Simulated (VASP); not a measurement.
# Ga2AsP (P-4m2) in VASP: further runs, part 2 of 2

VASP 6.6.1. The steps go on from the part before.

## 4. Single point, PBE

File INCAR:

```
SYSTEM = Ga2AsP
PREC     = Accurate       ! precision mode
ENCUT    = 500            ! plane-wave cutoff, eV
EDIFF    = 1E-6           ! SCF threshold, eV
ISMEAR   = 0              ! smearing method
SIGMA    = 0.01           ! smearing width, eV
LREAL    = .False.        ! projectors in reciprocal space
LASPH    = .True.         ! aspherical terms in the spheres
NELM     = 120            ! most SCF steps
ALGO     = Normal         ! electronic algorithm
ISIF     = 2              ! what is computed and relaxed
LWAVE    = .False.        ! write WAVECAR
LCHARG   = .False.        ! write CHGCAR
GGA      = PE             ! functional
NBANDS   = 26             ! bands
GGA_COMPAT= .False.
```

File KPOINTS:

```
Automatic mesh
0
Gamma
  4 4 2
  0 0 0
```

File POSCAR:

```
Ga2AsP
1.0
    3.9313280005      0.0000000000      0.0000000000
    0.0000000000      3.9313280005      0.0000000000
    0.0000000000      0.0000000000      5.5531814472
P Ga As
1 2 1
Direct
    0.0000000000      0.0000000000      0.0000000000
    0.0000000000      0.5000000000      0.7585251816
    0.5000000000      0.0000000000      0.2414748184
    0.5000000000      0.5000000000      0.5000000000
```

Potentials or basis: VASP PAW PBE potentials, release 64 (P, Ga_d, As).

Launch:

```console
cat potpaw_PBE.64/P/POTCAR potpaw_PBE.64/Ga_d/POTCAR potpaw_PBE.64/As/POTCAR > POTCAR
mpirun -np 1 vasp_std > vasp.out
```

OUTCAR:

```text
SYSTEM = Ga2AsP
   PREC = Accurate
   ENCUT = 500
   EDIFF = 1E-6
   ISMEAR = 0
   LREAL = .False.
   LASPH = .True.
   NELM = 120
   ISIF = 2
   GGA = PE

 ion  position               nearest neighbor table
   1  0.000  0.000  0.000-   2 2.38   3 2.38   2 2.38   3 2.38
   2  0.000  0.500  0.759-   1 2.38   1 2.38   4 2.43   4 2.43
   3  0.500  0.000  0.241-   1 2.38   1 2.38   4 2.43   4 2.43
   4  0.500  0.500  0.500-   2 2.43   3 2.43   3 2.43   2 2.43

  LATTYP: Found a simple tetragonal cell.
 ALAT       =     3.9313280005
 C/A-ratio  =     1.4125459505

  Lattice vectors:

 A1 = (   3.9313280005,   0.0000000000,   0.0000000000)
 A2 = (   0.0000000000,   3.9313280005,   0.0000000000)
 A3 = (   0.0000000000,   0.0000000000,   5.5531814472)

Analysis of symmetry for initial positions (statically):
=====================================================================
 Subroutine PRICEL returns:
 Original cell was already a primitive cell.

 Routine SETGRP: Setting up the symmetry group for a
 simple tetragonal supercell.

 Subroutine GETGRP returns: Found  8 space group operations
 (whereof  8 operations were pure point group operations)
 out of a pool of 16 trial point group operations.

The static configuration has the point symmetry D_2d.

Analysis of symmetry for dynamics (positions and initial velocities):
=====================================================================
 Subroutine PRICEL returns:
 Original cell was already a primitive cell.

 Routine SETGRP: Setting up the symmetry group for a
 simple tetragonal supercell.

 Subroutine GETGRP returns: Found  8 space group operations
 (whereof  8 operations were pure point group operations)
 out of a pool of 16 trial point group operations.

The dynamic configuration has the point symmetry D_2d.

 Subroutine INISYM returns: Found  8 space group operations
 (whereof  8 operations are pure point group operations),
 and found     1 'primitive' translations

----------------------------------------------------------------------------------------

                                     Primitive cell

  volume of cell :      85.8263

  direct lattice vectors                    reciprocal lattice vectors
     3.931328001  0.000000000  0.000000000     0.254366972  0.000000000  0.000000000
     0.000000000  3.931328001  0.000000000     0.000000000  0.254366972  0.000000000
     0.000000000  0.000000000  5.553181447     0.000000000  0.000000000  0.180076954

  length of vectors
     3.931328001  3.931328001  5.553181447     0.254366972  0.254366972  0.180076954

  position of ions in fractional coordinates (direct lattice)
     0.000000000  0.000000000  0.000000000
     0.000000000  0.500000000  0.758525182
     0.500000000  0.000000000  0.241474818
     0.500000000  0.500000000  0.500000000

  ion indices of the primitive-cell ions
   primitive index   ion index
                 1           1
                 2           2
[... 22 lines left out ...]
     0.000000000  0.000000000  0.000000000

 Subroutine IBZKPT returns following result:
 ===========================================

 Found     12 irreducible k-points:

 Following reciprocal coordinates:
            Coordinates               Weight
  0.000000  0.000000  0.000000      1.000000
  0.250000  0.000000  0.000000      4.000000
  0.500000  0.000000  0.000000      2.000000
  0.250000  0.250000  0.000000      4.000000
  0.500000  0.250000  0.000000      4.000000
  0.500000  0.500000  0.000000      1.000000
  0.000000  0.000000  0.500000      1.000000
  0.250000  0.000000  0.500000      4.000000
  0.500000  0.000000  0.500000      2.000000
  0.250000  0.250000  0.500000      4.000000
  0.500000  0.250000  0.500000      4.000000
  0.500000  0.500000  0.500000      1.000000
   k-points           NKPTS =     12   k-points in BZ     NKDIM =     12   number of bands    NBANDS=     26
   number of dos      NEDOS =    301   number of ions     NIONS =      4
   total plane-waves  NPLWV =  36000
   dimension x,y,z NGX =    30 NGY =   30 NGZ =   40
   dimension x,y,z NGXF=    60 NGYF=   60 NGZF=   80
   ions per type =               1   2   1
   NGX,Y,Z   is equivalent  to a cutoff of  12.69, 12.69, 11.97 a.u.
   NGXF,Y,Z  is equivalent  to a cutoff of  25.37, 25.37, 23.95 a.u.
 SYSTEM =  Ga2AsP
   PREC   = accura    normal or accurate (medium, high low for compatibility)
   ISTART =      0    job   : 0-new  1-cont  2-samecut
   ICHARG =      2    charge: 1-file 2-atom 10-const
   ISPIN  =      1    spin polarized calculation?
   LNONCOLLINEAR =      F non collinear calculations
   LSORBIT =      F    spin-orbit coupling
   LASPH  =      T    aspherical Exc in radial PAW
   ENCUT  =  500.0 eV  36.75 Ry    6.06 a.u.   7.17  7.17 10.12*2*pi/ulx,y,z
   NELM   =    120;   NELMIN=  2; NELMDL= -5     # of ELM steps
   EDIFF  = 0.1E-05   stopping-criterion for ELM
   LREAL  =      F    real-space projection
   EDIFFG = 0.1E-04   stopping-criterion for IOM
   NSW    =      0    number of steps for IOM
   IBRION =     -1    ionic relax: 0-MD 1-quasi-New 2-CG
   NFREE  =      0    steps in history (QN), initial steepest desc. (CG)
   ISIF   =      2    stress and relaxation
   ISYM   =      2    0-nonsym 1-usesym 2-fastsym
   POTIM  = 0.5000    time-step for ionic-motion
   TEBEG  =    0.0;   TEEND  =   0.0 temperature during run
   PSTRESS=    0.0 pullay stress
   NELECT =      36.0000    total number of electrons
   NUPDOWN=      -1.0000    fix difference up-down
   EMIN   =  10.00;   EMAX   =-10.00  energy-range for DOS
   EFERMI =   0.00;   METHOD = LEGACY
   ISMEAR =     0;   SIGMA  =   0.01  broadening in eV -4-tet -1-fermi 0-gaus
   EFERMI_NEDOS =   21; number of points for ismear=-14 and -15
   IALGO  =     38    algorithm
   IMIX   =      4    mixing-type and parameters
     AMIX     =   0.40;   BMIX     =  1.00
     AMIX_MAG =   1.60;   BMIX_MAG =  1.00
  volume/ion in A,a.u.               =      21.46       144.80
  Fermi-wavevector in a.u.,A,eV,Ry     =   1.225469  2.315800 20.432866  1.501773
  Thomas-Fermi vector in A             =   2.360505
   LORBIT       =      0    0 simple, 1 ext, 2 COOP (PROOUT), +10 PAW based schemes
   GGA     = PE    functional components
   LHFCALC =     F    Hartree Fock is set to
   AEXX    =    0.0000 exact exchange contribution
   IVDW    =     0    specifies the selected vdW correction
   LEPSILON=     F    determine dielectric tensor
   LRPA    =     F    only Hartree local field effects (RPA)
 non-spin polarized calculation
 Gauss-broadening in eV      SIGMA  =   0.01
  energy-cutoff  :      500.00
  volume of cell :       85.83
 maximum number of plane-waves:      2212
 NGX is ok and might be reduce to    30
   NGX = 15   NGY = 15   NGZ = 21

 number of electron      35.9999989 magnetization

 Free energy of the ion-electron system (eV)
  ---------------------------------------------------
  ext. energy  EPLUGINS =         0.00000000
  ---------------------------------------------------
  free energy    TOTEN  =       -17.21289059 eV

  energy without entropy =      -17.21289059  energy(sigma->0) =      -17.21289059

 E-fermi :   4.3484     XC(G=0):  -9.6886

 val. band max:        4.2951935163   @ k =   0.0000   0.0000   0.0000
 cond. band min:       5.3703316626   @ k =   0.0000   0.0000   0.0000
 fundamental gap:      1.0751381463
 Fermi energy:         4.3483540808

 k-point     1 :       0.0000    0.0000    0.0000
  band No.  band energies     occupation
      1     -10.5456      2.00000
      2     -10.4381      2.00000
      3     -10.4381      2.00000
      4     -10.4337      2.00000
      5     -10.3820      2.00000
      6     -10.3815      2.00000
[... 337 lines left out ...]
     25      10.3795      0.00000
     26      10.3795      0.00000

------------------------ aborting loop because EDIFF is reached ----------------------------------------

  FORCE on cell =-STRESS in cart. coord.  units (eV):
  Direction    XX          YY          ZZ          XY          YZ          ZX
  --------------------------------------------------------------------------------------
  -------------------------------------------------------------------------------------
  Total        1.6732761      1.6732761      1.1241424      0.0000000      0.0000000      0.0000000
  in kB       31.2361690     31.2361690     20.9851214      0.0000000      0.0000000      0.0000000
  external PRESSURE =      27.8191532 kB  Pullay stress =       0.0000000 kB

 VOLUME and BASIS-vectors are now :
 -----------------------------------------------------------------------------
  energy-cutoff  :      500.00
  volume of cell :       85.83
      direct lattice vectors                 reciprocal lattice vectors
     3.931328001  0.000000000  0.000000000     0.254366972  0.000000000  0.000000000
     0.000000000  3.931328001  0.000000000     0.000000000  0.254366972  0.000000000
     0.000000000  0.000000000  5.553181447     0.000000000  0.000000000  0.180076954

 POSITION                                       TOTAL-FORCE (eV/Angst)
 -----------------------------------------------------------------------------------
      0.00000      0.00000      0.00000         0.000000      0.000000      0.000000
      0.00000      1.96566      4.21223         0.000000      0.000000      0.067371
      1.96566      0.00000      1.34095        -0.000000      0.000000     -0.067371
      1.96566      1.96566      2.77659         0.000000     -0.000000      0.000000
 -----------------------------------------------------------------------------------
    total drift:                                0.000000      0.000000     -0.000000

  FREE ENERGIE OF THE ION-ELECTRON SYSTEM (eV)
  ---------------------------------------------------
  free  energy   TOTEN  =       -17.2128905871 eV

  energy  without entropy=      -17.2128905871  energy(sigma->0) =      -17.21289059
```

It took 23 s on 1 thread of Intel Xeon 8481C, shared host; peak memory 0.19 GiB.

Results:

```
Free energy            : -17.2129 eV
Pressure               : 2.8 GPa
Largest force          : 0.067 eV/Å
Band gap on the k mesh : 1.08 eV
```

Forces in eV/Å, atoms in the order of the input:
```
P    0.000  0.000  0.000
Ga   0.000  0.000  0.067
Ga   0.000  0.000 -0.067
As   0.000  0.000  0.000
```

Caveat: the k points lie up to 0.57 Å⁻¹ apart.

## 5. The runs side by side

| level | potentials or basis | k mesh | gap on the mesh (eV) | pressure (GPa) | largest force (eV/Å) |
| --- | --- | --- | --- | --- | --- |
| LDA | VASP PAW LDA potentials, release 64 (P, Ga_d, As) | 4 × 4 × 2 | 0.89 | -2.3 | 0.02 |
| PBE | VASP PAW PBE potentials, release 64 (P, Ga_d, As) | 6 × 6 × 4 | 1.08 | 2.7 | 0.07 |
| PBE | VASP PAW PBE potentials, release 64 (P, Ga_d, As) | 4 × 4 × 2 | 1.08 | 2.8 | 0.07 |

Alike in all rows: task single point; no spin polarisation; cell as given; cutoff (eV) 500; smearing gaussian 0.01 eV.

Caveats: some runs use coarse meshes.

Total energies depend on the potentials used, so only differences within one code and one set of settings carry meaning.
